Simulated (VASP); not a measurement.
# InSb (zincblende type) (F-43m) in VASP: a series of runs, part 2 of 2

VASP 6.6.1.

## 3. Single point, LDA (33.54 Å³/atom)

This run uses another cell than the first one, of 33.54 Å³/atom.

INCAR reads:

```
SYSTEM = InSb
  ALGO = Normal
  EDIFF = 1E-6
  ENCUT = 500
  GGA = CA
  GGA_COMPAT = .False.
  ISIF = 2
  ISMEAR = -1
  LASPH = .True.
  LCHARG = .False.
  LREAL = .False.
  LWAVE = .False.
  NBANDS = 16
  NELM = 120
  PREC = Accurate
  SIGMA = 0.1
```

KPOINTS reads:

```
k-points
0
Gamma
  11 11 11
  0 0 0
```

POSCAR reads:

```
InSb
1.0
    0.0000000000      3.2249436053      3.2249436053
    3.2249436053      0.0000000000      3.2249436053
    3.2249436053      3.2249436053      0.0000000000
In Sb
1 1
Direct
    0.0000000000      0.0000000000      0.0000000000
    0.2500000000      0.2500000000      0.2500000000
```

Potentials or basis: VASP PAW LDA potentials, release 64 (In_d, Sb).

Launch:

```bash
$ cat potpaw_LDA.64/In_d/POTCAR potpaw_LDA.64/Sb/POTCAR > POTCAR
$ mpirun -np 1 vasp_std > vasp.out
```

Wall time 43 s (1 thread of Intel Xeon 8481C, shared host); peak memory 0.21 GiB.

It converged, with:

| Property | Result |
| --- | --- |
| Free energy | -8.2169 eV |
| Pressure | 0.1 GPa |
| Band gap on the k mesh | zero (filled and empty bands touch) |

Levels at points of the mesh, in eV from the Fermi level:
| k point | band 5 | band 6 | band 7 | band 8 | band 9 | band 10 | band 11 | band 12 | band 13 | band 14 |
| --- | --- | --- | --- | --- | --- | --- | --- | --- | --- | --- |
| (0.00, 0.00, 0.00) | -14.68 | -11.05 | -0.48 | -0.19 | -0.19 | -0.19 | 2.72 | 2.72 | 2.72 | 5.36 |

Caveat: semilocal functionals underestimate gaps, and a narrow one can read as zero; spin-orbit coupling is left out, which moves the levels of the heavy elements.

## 4. Single point, LDA (29.52 Å³/atom)

This run uses another cell than the first one, of 29.52 Å³/atom.

INCAR reads:

```
PREC     = Accurate       # precision mode
ENCUT    = 500            # plane-wave cutoff, eV
EDIFF    = 1E-6           # SCF threshold, eV
ISMEAR   = -1             # smearing method
SIGMA    = 0.1            # smearing width, eV
LREAL    = F              # projectors in reciprocal space
LASPH    = T              # aspherical terms in the spheres
NELM     = 120            # most SCF steps
ALGO     = Normal         # electronic algorithm
ISIF     = 2              # what is computed and relaxed
LWAVE    = F              # write WAVECAR
LCHARG   = T              # write CHGCAR
LELF     = T              # ELF
LVHAR    = T            
NBANDS   = 16             # bands
GGA_COMPAT= F
```

KPOINTS reads:

```
regular mesh
0
Gamma
  11 11 11
```

POSCAR reads:

```
InSb
1.0
    0.0000000000      3.0904117656      3.0904117656
    3.0904117656      0.0000000000      3.0904117656
    3.0904117656      3.0904117656      0.0000000000
In Sb
1 1
Direct
    0.0000000000      0.0000000000      0.0000000000
    0.2500000000      0.2500000000      0.2500000000
```

Potentials or basis: VASP PAW LDA potentials, release 64 (In_d, Sb).

Launch:

```bash
$ cat potpaw_LDA.64/In_d/POTCAR potpaw_LDA.64/Sb/POTCAR > POTCAR
$ mpirun -np 1 vasp_std > vasp.out
```

OUTCAR:

```text
PREC = Accurate
   ENCUT = 500
   EDIFF = 1E-6
   ISMEAR = -1
   LREAL = F
   LASPH = T
   NELM = 120
   ISIF = 2

 ion  position               nearest neighbor table
   1  0.000  0.000  0.000-   2 2.68   2 2.68   2 2.68   2 2.68
   2  0.250  0.250  0.250-   1 2.68   1 2.68   1 2.68   1 2.68

  LATTYP: Found a face centered cubic cell.
 ALAT       =     6.1808235312

  Lattice vectors:

 A1 = (   0.0000000000,   3.0904117656,   3.0904117656)
 A2 = (   3.0904117656,   0.0000000000,   3.0904117656)
 A3 = (   3.0904117656,   3.0904117656,   0.0000000000)

Analysis of symmetry for initial positions (statically):
=====================================================================
 Subroutine PRICEL returns:
 Original cell was already a primitive cell.

 Routine SETGRP: Setting up the symmetry group for a
 face centered cubic supercell.

 Subroutine GETGRP returns: Found 24 space group operations
 (whereof 24 operations were pure point group operations)
 out of a pool of 48 trial point group operations.

[... 154 lines left out ...]
  ---------------------------------------------------
  ext. energy  EPLUGINS =         0.00000000
  ---------------------------------------------------
  free energy    TOTEN  =        -8.02902498 eV

  energy without entropy =       -8.02839078  energy(sigma->0) =       -8.02870788

 E-fermi :   6.8433     XC(G=0):  -9.5964

 val. band max:        6.5363078944   @ k =   0.0000   0.0000   0.0000
 cond. band min:       7.0098082723   @ k =   0.0000   0.0000   0.0000
 fundamental gap:      0.4735003779
 Fermi energy:         6.8433463381

 k-point     1 :       0.0000    0.0000    0.0000
  band No.  band energies     occupation
      1      -8.4191      2.00000
      2      -8.4191      2.00000
      3      -8.4191      2.00000
      4      -8.2834      2.00000
      5      -8.2834      2.00000
      6      -5.2382      2.00000
[... 433 lines left out ...]
      3      -8.3907      2.00000
      4      -8.2890      2.00000
      5      -8.2825      2.00000
      6      -4.3073      2.00000
[... 8 lines left out ...]
     15      14.8482      0.00000
     16      15.3889      0.00000

 [... further k-points ...]
[... 5 lines left out ...]
  --------------------------------------------------------------------------------------
  -------------------------------------------------------------------------------------
  Total        3.0432005      3.0432005      3.0432005     -0.0000000      0.0000000     -0.0000000
  in kB       82.5965893     82.5965893     82.5965893     -0.0000000      0.0000000     -0.0000000
  external PRESSURE =      82.5965893 kB  Pullay stress =       0.0000000 kB

 VOLUME and BASIS-vectors are now :
 -----------------------------------------------------------------------------
  energy-cutoff  :      500.00
  volume of cell :       59.03
      direct lattice vectors                 reciprocal lattice vectors
     0.000000000  3.090411766  3.090411766    -0.161790738  0.161790738  0.161790738
     3.090411766  0.000000000  3.090411766     0.161790738 -0.161790738  0.161790738
     3.090411766  3.090411766  0.000000000     0.161790738  0.161790738 -0.161790738

 POSITION                                       TOTAL-FORCE (eV/Angst)
 -----------------------------------------------------------------------------------
      0.00000      0.00000      0.00000         0.000000      0.000000      0.000000
      1.54521      1.54521      1.54521        -0.000000     -0.000000     -0.000000
 -----------------------------------------------------------------------------------
    total drift:                               -0.000000     -0.000000     -0.000000

  FREE ENERGIE OF THE ION-ELECTRON SYSTEM (eV)
  ---------------------------------------------------
  free  energy   TOTEN  =        -8.0290249766 eV

  energy  without entropy=       -8.0283907816  energy(sigma->0) =       -8.02870788
```

It took 16 s on 1 thread of Intel Xeon 8481C, shared host; peak memory 0.19 GiB.

What came out:

```
Free energy            : -8.0290 eV
Pressure               : 8.3 GPa
Band gap on the k mesh : 0.47 eV
```

Caveat: the cell stands under pressure; semilocal functionals underestimate gaps, and a narrow one can read as zero; spin-orbit coupling is left out, which moves the levels of the heavy elements; an odd mesh through Γ misses points on the zone boundary, where band edges can lie.

## 5. The runs side by side

| cell | gap on the mesh (eV) | pressure (GPa) |
| --- | --- | --- |
| a = 4.468 Å, angles 60.0°, 2 atoms | 0.07 | 3.5 |
| a = 4.561 Å, angles 60.0°, 2 atoms | none | 0.1 |
| a = 4.371 Å, angles 60.0°, 2 atoms | 0.47 | 8.3 |

Alike in all rows: task single point; level LDA; potentials or basis VASP PAW LDA potentials, release 64 (In_d, Sb); no spin polarisation; k mesh 11 × 11 × 11; cutoff (eV) 500; smearing fermi-dirac 0.1 eV.

Caveats: semilocal functionals underestimate gaps, and a narrow one can read as zero; spin-orbit coupling is left out, which moves the levels of the heavy elements; the cell stands under pressure (at least some runs); an odd mesh through Γ misses points on the zone boundary, where band edges can lie (at least some runs); the smearing spreads over this small gap (at least some runs).

Absolute energies hang on the potentials; compare differences alone.

The gap in the log of VASP goes by the Fermi energy; the results here count the filled bands.